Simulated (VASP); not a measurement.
# AlAsH2 in VASP: a series of runs

The runs below take AlAsH2 through single point, with PBE+D3(BJ).

All numbers are computed with VASP 6.6.1; they aren't measurements. Logs are shortened: lines on timing, memory, paths and dates and some standing lists are left out, and cuts for length are marked.

## Step 1: The cell of the first run

The cell holds a slab with vacuum, 4 atoms: a = 4.068 Å, b = 4.068 Å, c = 32.000 Å, α = 90.00°, β = 90.00°, γ = 120.00°.

## Step 2: Single point, PBE+D3(BJ)

The input, INCAR:

```
PREC = Accurate ; ENCUT = 400
EDIFF = 1E-6 ; ISMEAR = 0
SIGMA = 0.1 ; LREAL = False
LASPH = True ; NELM = 120
ALGO = Normal ; ISIF = 2
LWAVE = False ; LCHARG = True
LDIPOL = True ; IDIPOL = 3
DIPOL = 0.5 0.5 0.500 ; GGA = PE
IVDW = 12 ; LELF = True
LVHAR = True ; LVACPOTAV = True
NBANDS = 13 ; GGA_COMPAT = False
NELMDL = -8
```

The input, KPOINTS:

```
regular mesh
0
Gamma
  6 6 1
```

The input, POSCAR:

```
AlAsH2
1.0
    4.0676778275      0.0000000000      0.0000000000
   -2.0338389138      3.5227123331      0.0000000000
    0.0000000000      0.0000000000     32.0000000000
Al As H
1 1 2
Direct
    0.3333333333      0.6666666667      0.5120562403
    0.6666666667      0.3333333333      0.4871756838
    0.3333333333      0.6666666667      0.5616447086
    0.6666666667      0.3333333333      0.4397483673
```

Potentials or basis: VASP PAW PBE potentials, release 64 (Al, As, H).

Launch:

```sh
$ cat potpaw_PBE.64/Al/POTCAR potpaw_PBE.64/As/POTCAR potpaw_PBE.64/H/POTCAR > POTCAR
$ mpirun -np 1 vasp_std > vasp.out
```

OUTCAR:

```text
PREC = Accurate
   ENCUT = 400
   EDIFF = 1E-6
   ISMEAR = 0
   LREAL = False
   LASPH = True
   NELM = 120
   ISIF = 2
   GGA = PE
   IVDW = 12
   NELMDL = -8
 IVDW          = 12

 ion  position               nearest neighbor table
   1  0.333  0.667  0.512-   3 1.59   2 2.48   2 2.48   2 2.48
   2  0.667  0.333  0.487-   4 1.52   1 2.48   1 2.48   1 2.48
   3  0.333  0.667  0.562-   1 1.59
   4  0.667  0.333  0.440-   2 1.52

  LATTYP: Found a hexagonal cell.
 ALAT       =     4.0676778275
 C/A-ratio  =     7.8668963859

  Lattice vectors:

 A1 = (   4.0676778275,   0.0000000000,   0.0000000000)
 A2 = (  -2.0338389138,   3.5227123331,   0.0000000000)
 A3 = (   0.0000000000,   0.0000000000,  32.0000000000)

Analysis of symmetry for initial positions (statically):
=====================================================================
 Subroutine PRICEL returns:
 Original cell was already a primitive cell.

 Routine SETGRP: Setting up the symmetry group for a
 hexagonal supercell.

 Subroutine GETGRP returns: Found  6 space group operations
 (whereof  6 operations were pure point group operations)
 out of a pool of 24 trial point group operations.

The static configuration has the point symmetry C_3v.

Analysis of symmetry for dynamics (positions and initial velocities):
=====================================================================
 Subroutine PRICEL returns:
 Original cell was already a primitive cell.

 Routine SETGRP: Setting up the symmetry group for a
 hexagonal supercell.

 Subroutine GETGRP returns: Found  6 space group operations
 (whereof  6 operations were pure point group operations)
 out of a pool of 24 trial point group operations.

The dynamic configuration has the point symmetry C_3v.

 Subroutine INISYM returns: Found  6 space group operations
 (whereof  6 operations are pure point group operations),
 and found     1 'primitive' translations

----------------------------------------------------------------------------------------

                                     Primitive cell

  volume of cell :     458.5363

  direct lattice vectors                    reciprocal lattice vectors
     4.067677827  0.000000000  0.000000000     0.245840512  0.141936086  0.000000000
    -2.033838914  3.522712333  0.000000000     0.000000000  0.283872172  0.000000000
     0.000000000  0.000000000 32.000000000     0.000000000  0.000000000  0.031250000

  length of vectors
     4.067677827  4.067677828 32.000000000     0.283872172  0.283872172  0.031250000

  position of ions in fractional coordinates (direct lattice)
[... 83 lines left out ...]
   IMIX   =      4    mixing-type and parameters
     AMIX     =   0.40;   BMIX     =  1.00
     AMIX_MAG =   1.60;   BMIX_MAG =  1.00
  volume/ion in A,a.u.               =     114.63       773.59
  Fermi-wavevector in a.u.,A,eV,Ry     =   0.457387  0.864336  2.846375  0.209203
  Thomas-Fermi vector in A             =   1.442101
   LORBIT       =      0    0 simple, 1 ext, 2 COOP (PROOUT), +10 PAW based schemes
   GGA     = PE    functional components
   LHFCALC =     F    Hartree Fock is set to
   AEXX    =    0.0000 exact exchange contribution
   IVDW    =    12    specifies the selected vdW correction
   LEPSILON=     F    determine dielectric tensor
   LRPA    =     F    only Hartree local field effects (RPA)
 non-spin polarized calculation
 Gauss-broadening in eV      SIGMA  =   0.10
  energy-cutoff  :      400.00
  volume of cell :      458.54
 maximum number of plane-waves:      8397
 NGX is ok and might be reduce to    28
   NGX = 13   NGY = 13   NGZ =105

 number of electron      10.0000000 magnetization

 number of electron       9.9999998 magnetization

 dipolmoment           0.000000      0.000000      0.134815 electrons x Angstroem

 Free energy of the ion-electron system (eV)
  ---------------------------------------------------
  ext. energy  EPLUGINS =         0.00000000
  ---------------------------------------------------
  free energy    TOTEN  =       -15.38552651 eV

  energy without entropy =      -15.38552651  energy(sigma->0) =      -15.38552651

 E-fermi :  -4.2672     XC(G=0):  -1.5234

 val. band max:       -4.7555211704   @ k =   0.0000   0.0000   0.0000
 cond. band min:      -2.1265330361   @ k =   0.0000   0.0000   0.0000
 fundamental gap:      2.6289881344
 Fermi energy:        -4.2671999173

 k-point     1 :       0.0000    0.0000    0.0000
  band No.  band energies     occupation
      1     -15.7688      2.00000
      2      -9.6734      2.00000
      3      -6.5142      2.00000
      4      -4.7555      2.00000
      5      -4.7555      2.00000
      6      -2.1265      0.00000
      7      -0.8528      0.00000
      8       0.2451      0.00000
      9       0.5224      0.00000
     10       0.5224      0.00000
     11       0.6996      0.00000
     12       1.1719      0.00000
     13       1.5931      0.00000
[... 82 lines left out ...]
  band No.  band energies     occupation
      1     -14.8351      2.00000
      2      -9.3716      2.00000
      3      -8.2709      2.00000
      4      -7.3604      2.00000
      5      -6.0596      2.00000
      6      -0.1830      0.00000
      7       0.0171      0.00000
      8       0.9220      0.00000
      9       2.3940      0.00000
     10       2.4882      0.00000
     11       3.0886      0.00000
     12       3.6022      0.00000
     13       3.7847      0.00000

------------------------ aborting loop because EDIFF is reached ----------------------------------------

 Edisp (eV)   -0.35099

 E8    (eV) :    -0.1490

  FORCE on cell =-STRESS in cart. coord.  units (eV):
  Direction    XX          YY          ZZ          XY          YZ          ZX
  --------------------------------------------------------------------------------------
  -------------------------------------------------------------------------------------
  Total      -0.08275    -0.08275     0.05535     0.00000     0.00000     0.00000
  in kB      -0.28914    -0.28914     0.19341     0.00000     0.00000     0.00000
  external pressure =       -0.13 kB  Pullay stress =        0.00 kB

 VOLUME and BASIS-vectors are now :
 -----------------------------------------------------------------------------
  energy-cutoff  :      400.00
  volume of cell :      458.54
      direct lattice vectors                 reciprocal lattice vectors
     4.067677827  0.000000000  0.000000000     0.245840512  0.141936086  0.000000000
    -2.033838914  3.522712333  0.000000000     0.000000000  0.283872172  0.000000000
     0.000000000  0.000000000 32.000000000     0.000000000  0.000000000  0.031250000

 POSITION                                       TOTAL-FORCE (eV/Angst)
 -----------------------------------------------------------------------------------
     -0.00000      2.34847     16.38580        -0.000000      0.000000      0.002434
      2.03384      1.17424     15.58962         0.000000      0.000000      0.084315
     -0.00000      2.34847     17.97263        -0.000000      0.000000      0.008502
      2.03384      1.17424     14.07195        -0.000000      0.000000     -0.095252
 -----------------------------------------------------------------------------------
    total drift:                               -0.000000     -0.000000     -0.000487

  FREE ENERGIE OF THE ION-ELECTRON SYSTEM (eV)
  ---------------------------------------------------
  free  energy   TOTEN  =       -15.7365181749 eV

  energy  without entropy=      -15.7365181749  energy(sigma->0) =      -15.73651817

 vacuum level on the upper side and lower side of the slab         1.841         0.139
```

It took 88 s on 1 thread of Intel Xeon 8481C, shared host; peak memory 0.42 GiB.

What came out:

```yaml
Free_energy: -15.7365 eV
Largest_force: 0.095 eV/Å
Band_gap_on_the_k_mesh: 2.63 eV
Dispersion_energy_per_atom: -0.088 eV
```

Forces on the atoms (eV/Å):
```
Al   0.000  0.000  0.002
As   0.000  0.000  0.084
H    0.000  0.000  0.009
H    0.000  0.000 -0.095
```

Levels at points of the mesh, in eV from the valence-band top:
```tsv
k point	band 3	band 4	band 5	band 6	band 7	band 8
(0.00, 0.00, 0.00)	-1.76	0.00	0.00	2.63	3.90	5.00
(0.50, 0.00, 0.00)	-3.62	-1.49	-1.05	3.02	4.22	5.09
```

## Step 3: Single point, PBE+D3(BJ) (strain along x +0.020, then relaxed in part)

The input, INCAR:

```
PREC = Accurate
ENCUT = 400
EDIFF = 1E-6
ISMEAR = 0
SIGMA = 0.02
LREAL = False
LASPH = True
NELM = 120
ALGO = Normal
ISIF = 2
LWAVE = False
LCHARG = False
LDIPOL = True
IDIPOL = 3
DIPOL = 0.5 0.5 0.500
GGA = PE
IVDW = 12
NBANDS = 13
GGA_COMPAT = False
NELMDL = -8
```

KPOINTS is that of step 2.

The input, POSCAR:

```
AlAsH2
1.0
    4.1490313841      0.0000000000      0.0000000000
   -2.0745156921      3.5227123330      0.0000000000
    0.0000000000      0.0000000000     32.0000000000
Al As H
1 1 2
Direct
    0.3329992177      0.6659984355      0.5117649336
    0.6684413670      0.3368827339      0.4874819966
    0.3311466299      0.6622932599      0.5613551531
    0.6674127853      0.3348255707      0.4400229168
```

Potentials or basis: VASP PAW PBE potentials, release 64 (Al, As, H).

Launch:

```sh
$ cat potpaw_PBE.64/Al/POTCAR potpaw_PBE.64/As/POTCAR potpaw_PBE.64/H/POTCAR > POTCAR
$ mpirun -np 1 vasp_std > vasp.out
```

OUTCAR:

```text
PREC = Accurate
   ENCUT = 400
   EDIFF = 1E-6
   ISMEAR = 0
   LREAL = False
   LASPH = True
   NELM = 120
   ISIF = 2
   GGA = PE
   IVDW = 12
   NELMDL = -8
 IVDW          = 12

 ion  position               nearest neighbor table
   1  0.333  0.666  0.512-   3 1.59   2 2.49   2 2.50   2 2.50
   2  0.668  0.337  0.487-   4 1.52   1 2.49   1 2.50   1 2.50
   3  0.331  0.662  0.561-   1 1.59
   4  0.667  0.335  0.440-   2 1.52

  Warning from LATTYP: Monoclinic adjustment (A1->A3, A2->A1, A3->A2)!
  LATTYP: Found a base centered orthorhombic cell.
 ALAT       =     4.1490313841
 B/A-ratio  =     1.6980890270
 C/A-ratio  =     7.7126435155
[... 403 lines left out ...]
  -------------------------------------------------------------------------------------
  Total      -0.75413    -0.30404     0.05859     0.00000    -0.00437     0.00000
  in kB      -2.58333    -1.04153     0.20072     0.00000    -0.01498     0.00000
  external pressure =       -1.14 kB  Pullay stress =        0.00 kB

 VOLUME and BASIS-vectors are now :
 -----------------------------------------------------------------------------
  energy-cutoff  :      400.00
  volume of cell :      467.71
      direct lattice vectors                 reciprocal lattice vectors
     4.149031384  0.000000000  0.000000000     0.241020110  0.141936086  0.000000000
    -2.074515692  3.522712333  0.000000000     0.000000000  0.283872172  0.000000000
     0.000000000  0.000000000 32.000000000     0.000000000  0.000000000  0.031250000

 POSITION                                       TOTAL-FORCE (eV/Angst)
 -----------------------------------------------------------------------------------
     -0.00000      2.34612     16.37648         0.000000     -0.004270      0.005769
      2.07452      1.18674     15.59942        -0.000000      0.008912      0.081484
     -0.00000      2.33307     17.96336         0.000000     -0.002106      0.008519
      2.07452      1.17949     14.08073         0.000000     -0.002536     -0.095772
 -----------------------------------------------------------------------------------
    total drift:                               -0.000000      0.000018     -0.000416

  FREE ENERGIE OF THE ION-ELECTRON SYSTEM (eV)
  ---------------------------------------------------
  free  energy   TOTEN  =       -15.7303450463 eV

  energy  without entropy=      -15.7303450463  energy(sigma->0) =      -15.73034505

 vacuum level on the upper side and lower side of the slab         1.803         0.127
```

OSZICAR:

```text
N       E                     dE             d eps       ncg     rms          rms(c)
DAV:   1     0.439087332023E+02    0.43909E+02   -0.23166E+03   338   0.378E+02
DAV:   2    -0.101118174640E+02   -0.54021E+02   -0.48555E+02   529   0.763E+01
DAV:   3    -0.160333912214E+02   -0.59216E+01   -0.58874E+01   433   0.322E+01
[... 18 lines left out ...]
DAV:  22    -0.153869805441E+02   -0.21465E-04   -0.10256E-06   368   0.347E-03    0.452E-04
DAV:  23    -0.153869875541E+02   -0.70101E-05   -0.17598E-07   438   0.159E-03    0.463E-04
DAV:  24    -0.153869914390E+02   -0.38849E-05   -0.95057E-08   388   0.107E-03    0.207E-04
DAV:  25    -0.153869926688E+02   -0.12298E-05   -0.24630E-08   446   0.585E-04    0.106E-04
DAV:  26    -0.153869931199E+02   -0.45110E-06   -0.54751E-09   407   0.276E-04
   1 F= -.15730345E+02 E0= -.15730345E+02  d E =-.184822E-21
```

stdout:

```text
POSCAR found type information on POSCAR AlAsH
 POSCAR found :  3 types and       4 ions
 scaLAPACK will be used
 LDA part: xc-table for (Slater+PW92), standard interpolation
 POSCAR, INCAR and KPOINTS ok, starting setup
 FFT: planning ... GRIDC
 FFT: planning ... GRID_SOFT
 FFT: planning ... GRID
 WAVECAR not read
 entering main loop
```

Wall time 3.5 min (1 thread of Intel Xeon 8481C, shared host); peak memory 0.45 GiB.

Results:

```
Free energy                : -15.7303 eV
Largest force              : 0.096 eV/Å
Band gap on the k mesh     : 2.44 eV
Dispersion energy per atom : -0.086 eV
```

Forces on the atoms (eV/Å):
```
Al   0.000 -0.004  0.006
As   0.000  0.009  0.081
H    0.000 -0.002  0.009
H    0.000 -0.003 -0.096
```

Caveat: the cell differs from its parent crystal (strain along x +0.020, then relaxed in part).
